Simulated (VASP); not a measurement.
# AlCo in VASP: further runs, part 2 of 2

VASP 6.6.1.

## 3. Single point, PBEsol (strain -0.030 along x and y, -0.015 along z)

The input, INCAR:

```
SYSTEM = AlCo
  PREC = Accurate
  ENCUT = 520
  EDIFF = 1E-7
  ISMEAR = 0
  SIGMA = 0.15
  LREAL = .FALSE.
  LASPH = .TRUE.
  NELM = 80
  ALGO = Normal
  ISIF = 2
  LWAVE = .FALSE.
  LCHARG = .FALSE.
  GGA = PS
  NBANDS = 13
```

The input, KPOINTS:

```
Automatic mesh
0
G
  16 16 16
  0 0 0
```

The input, POSCAR:

```
AlCo
1.0
    2.7348211137      0.0000000000      0.0000000000
    0.0000000000      2.7348211137      0.0000000000
    0.0000000000      0.0000000000      2.7771121618
Al Co
1 1
Direct
    0.0000000000      0.0000000000      0.0000000000
    0.5000000000      0.5000000000      0.5000000000
```

Potentials or basis: VASP PAW PBE potentials, release 64 (Al, Co).

The run is started by

```sh
$ cat potpaw_PBE.64/Al/POTCAR potpaw_PBE.64/Co/POTCAR > POTCAR
$ mpirun -np 1 vasp_std > vasp.out
```

OUTCAR:

```text
SYSTEM = AlCo
   PREC = Accurate
   ENCUT = 520
   EDIFF = 1E-7
   ISMEAR = 0
   LREAL = .FALSE.
   LASPH = .TRUE.
   NELM = 80
   ISIF = 2
   GGA = PS

 ion  position               nearest neighbor table
   1  0.000  0.000  0.000-   2 2.38   2 2.38   2 2.38   2 2.38   2 2.38   2 2.38   2 2.38   2 2.38

   2  0.500  0.500  0.500-   1 2.38   1 2.38   1 2.38   1 2.38   1 2.38   1 2.38   1 2.38   1 2.38

  LATTYP: Found a simple tetragonal cell.
 ALAT       =     2.7348211137
 C/A-ratio  =     1.0154639175

  Lattice vectors:

 A1 = (   2.7348211137,   0.0000000000,   0.0000000000)
 A2 = (   0.0000000000,   2.7348211137,   0.0000000000)
 A3 = (   0.0000000000,   0.0000000000,   2.7771121618)

Analysis of symmetry for initial positions (statically):
=====================================================================
 Subroutine PRICEL returns:
 Original cell was already a primitive cell.

 Routine SETGRP: Setting up the symmetry group for a
 simple tetragonal supercell.

 Subroutine GETGRP returns: Found 16 space group operations
 (whereof 16 operations were pure point group operations)
 out of a pool of 16 trial point group operations.

The static configuration has the point symmetry D_4h.

Analysis of symmetry for dynamics (positions and initial velocities):
=====================================================================
 Subroutine PRICEL returns:
 Original cell was already a primitive cell.

 Routine SETGRP: Setting up the symmetry group for a
 simple tetragonal supercell.

 Subroutine GETGRP returns: Found 16 space group operations
 (whereof 16 operations were pure point group operations)
 out of a pool of 16 trial point group operations.

The dynamic configuration has the point symmetry D_4h.

 Subroutine INISYM returns: Found 16 space group operations
 (whereof 16 operations are pure point group operations),
 and found     1 'primitive' translations

----------------------------------------------------------------------------------------

                                     Primitive cell

  volume of cell :      20.7707

  direct lattice vectors                    reciprocal lattice vectors
[... 115 lines left out ...]
   IVDW    =     0    specifies the selected vdW correction
   LEPSILON=     F    determine dielectric tensor
   LRPA    =     F    only Hartree local field effects (RPA)
 non-spin polarized calculation
 Gauss-broadening in eV      SIGMA  =   0.15
  energy-cutoff  :      520.00
  volume of cell :       20.77
 maximum number of plane-waves:       576
   NGX = 11   NGY = 11   NGZ = 11

 number of electron      12.0000006 magnetization

 Free energy of the ion-electron system (eV)
  ---------------------------------------------------
  ext. energy  EPLUGINS =         0.00000000
  ---------------------------------------------------
  free energy    TOTEN  =       -12.99086598 eV

  energy without entropy =      -12.98271354  energy(sigma->0) =      -12.98678976

 E-fermi :  11.9577     XC(G=0): -12.9269

 val. band max:       11.9570822591   @ k =   0.4375   0.3125   0.4375
 cond. band min:      11.9584913622   @ k =   0.3750   0.1250   0.5000
 fundamental gap:      0.0014091031
 Fermi energy:        11.9577469042

 k-point     1 :       0.0000    0.0000    0.0000
  band No.  band energies     occupation
      1       0.1462      2.00000
      2       8.4431      2.00000
      3       8.4756      2.00000
      4      10.9940      2.00000
      5      10.9940      2.00000
      6      11.0611      2.00000
      7      18.1063      0.00000
      8      18.7082      0.00000
      9      18.7082      0.00000
     10      21.1204      0.00000
     11      21.2326      0.00000
     12      29.3285      0.00000
     13      34.8190      0.00000
[... 354 lines left out ...]
  band No.  band energies     occupation
      1       5.0545      2.00000
      2       5.1019      2.00000
      3       9.2512      2.00000
      4       9.9322      2.00000
      5       9.9567      2.00000
      6      10.9721      2.00000
      7      12.2382      0.00819
      8      19.8067      0.00000
      9      21.2825      0.00000
     10      23.3735      0.00000
     11      24.6969      0.00000
     12      24.7445      0.00000
     13      29.2548      0.00000

 [... further k-points ...]
[... 5 lines left out ...]
  --------------------------------------------------------------------------------------
  -------------------------------------------------------------------------------------
  Total        2.5292110      2.5292110      2.1057611      0.0000000      0.0000000      0.0000000
  in kB      195.0942077    195.0942077    162.4308109      0.0000000      0.0000000      0.0000000
  external PRESSURE =     184.2064088 kB  Pullay stress =       0.0000000 kB

 VOLUME and BASIS-vectors are now :
 -----------------------------------------------------------------------------
  energy-cutoff  :      520.00
  volume of cell :       20.77
      direct lattice vectors                 reciprocal lattice vectors
     2.734821114  0.000000000  0.000000000     0.365654629  0.000000000  0.000000000
     0.000000000  2.734821114  0.000000000     0.000000000  0.365654629  0.000000000
     0.000000000  0.000000000  2.777112162     0.000000000  0.000000000  0.360086285

 POSITION                                       TOTAL-FORCE (eV/Angst)
 -----------------------------------------------------------------------------------
      0.00000      0.00000      0.00000         0.000000      0.000000      0.000000
      1.36741      1.36741      1.38856         0.000000      0.000000      0.000000
 -----------------------------------------------------------------------------------
    total drift:                               -0.000000      0.000000      0.000000

  FREE ENERGIE OF THE ION-ELECTRON SYSTEM (eV)
  ---------------------------------------------------
  free  energy   TOTEN  =       -12.9908659802 eV

  energy  without entropy=      -12.9827135446  energy(sigma->0) =      -12.98678976
```

stdout:

```text
POSCAR found type information on POSCAR AlCo
 POSCAR found :  2 types and       2 ions
 scaLAPACK will be used
 -----------------------------------------------------------------------------
|                                                                             |
|                                                                             |
|     You enforced a specific xc type in the INCAR file but a different       |
|     I HOPE YOU KNOW WHAT YOU ARE DOING!                                     |
|                                                                             |
 -----------------------------------------------------------------------------

 LDA part: xc-table for (Slater+PW92), standard interpolation
 POSCAR, INCAR and KPOINTS ok, starting setup
 FFT: planning ... GRIDC
 FFT: planning ... GRID_SOFT
 FFT: planning ... GRID
 WAVECAR not read
 entering main loop
```

Run time: 1.9 min. Hardware: 1 thread of Intel Xeon 8259CL, shared host; peak memory 0.23 GiB.

What came out:

```
Free energy            : -12.9909 eV
Pressure               : 18.4 GPa
Band gap on the k mesh : zero (bands 6 and 7 overlap by 2.63 eV)
```

Stress tensor (GPa, compression positive):
```
19.51  0.00  0.00
 0.00 19.51  0.00
 0.00  0.00 16.24
```

Levels at points of the mesh, in eV from the Fermi level:
```tsv
k point	band 2	band 3	band 4	band 5	band 6	band 7	band 8	band 9	band 10	band 11
(0.00, 0.00, 0.00)	-3.51	-3.48	-0.96	-0.96	-0.90	6.15	6.75	6.75	9.16	9.27
(0.50, 0.00, 0.00)	-7.07	-2.79	-2.03	-1.91	-0.82	0.29	8.54	10.87	11.42	12.64
(0.50, 0.50, 0.00)	-3.51	-2.80	-2.80	-1.80	-1.80	-0.24	2.86	4.29	13.79	16.56
(0.00, 0.00, 0.50)	-7.23	-2.82	-1.91	-1.91	-0.77	0.13	8.55	11.38	11.38	12.94
(0.50, 0.00, 0.50)	-3.54	-2.97	-2.87	-1.71	-1.70	-0.30	2.71	4.13	14.22	16.87
(0.50, 0.50, 0.50)	-4.45	-4.45	-0.26	-0.20	2.34	2.41	2.41	5.21	5.94	5.94
```

Caveat: the cell differs from its parent crystal (strain -0.030 along x and y, -0.015 along z); the cell stands under pressure; the PAW data sets were made with another functional, which shifts forces and pressure a little; the run has no spin polarisation.
